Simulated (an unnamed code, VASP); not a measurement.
**NaCa2H2 in VASP and in the unnamed code**

```
CELL_PARAMETERS angstrom
4.63121 0.00000 0.00000
-2.31561 4.01075 0.00000
0.00000 0.00000 3.70550
ATOMIC_POSITIONS crystal
Na 0.00000 0.00000 0.64830
Ca 0.33333 0.66667 0.04673
Ca 0.66667 0.33333 0.04673
H 0.33333 0.66667 0.62114
H 0.66667 0.33333 0.62114
```

Alike in both runs: task relaxation of cell and atoms; functional PBE; k mesh 6 × 6 × 6; occupations gaussian, width 0.1 eV; no spin polarisation.

|  | VASP | unnamed code |
| --- | --- | --- |
| version | VASP 6.6.1 | unnamed code |
| potentials or method | VASP PAW PBE potentials, release 64 (Na_sv, Ca_sv, H_h) | scalar-relativistic, plane waves, PAW |
| plane-wave cutoff (eV) | 1230 | 420 |
| valence electrons in the cell | 31 | 31 |

VASP gave:

| Property | Result |
| --- | --- |
| gap on the k mesh at the Fermi level, each at its own relaxed structure (eV) | none |
| relaxed volume (Å³/atom) | 29.16 |
| relaxed length of the cell vector where the two differ most in proportion (Å) | 6.331 |

Task: Which values does the unnamed code return?

Result: gap on the k mesh at the Fermi level, each at its own relaxed structure (eV): none; relaxed volume (Å³/atom): 30.20; relaxed length of the cell vector where the two differ most in proportion (Å): 6.444.

A gap of «none» marks a metal or a gap that the smearing closes.

Noted on VASP's run: the volume moved by over 15 %.

Time and hardware:

|  | VASP | unnamed code |
| --- | --- | --- |
| wall time | not given | 134 s |
| run on | 1 core | 1 thread |
| processor | Intel Xeon 6975P-C (Granite Rapids) | Intel Xeon at 2.5 GHz (Skylake/Cascade Lake) |
| launch command | `mpirun -np 1 vasp_std > vasp.out` | `dft run input.yaml --threads 1 --pin off --max-ram 2560MiB --backend cpu --events-out ev --progress --plain --runs-dir out` |

Each run was timed once on a host shared with other jobs, which can slow it. The unnamed code's time covers its whole relaxation, of 12 steps. The unnamed code was a development build. These times show the scale of the cost.
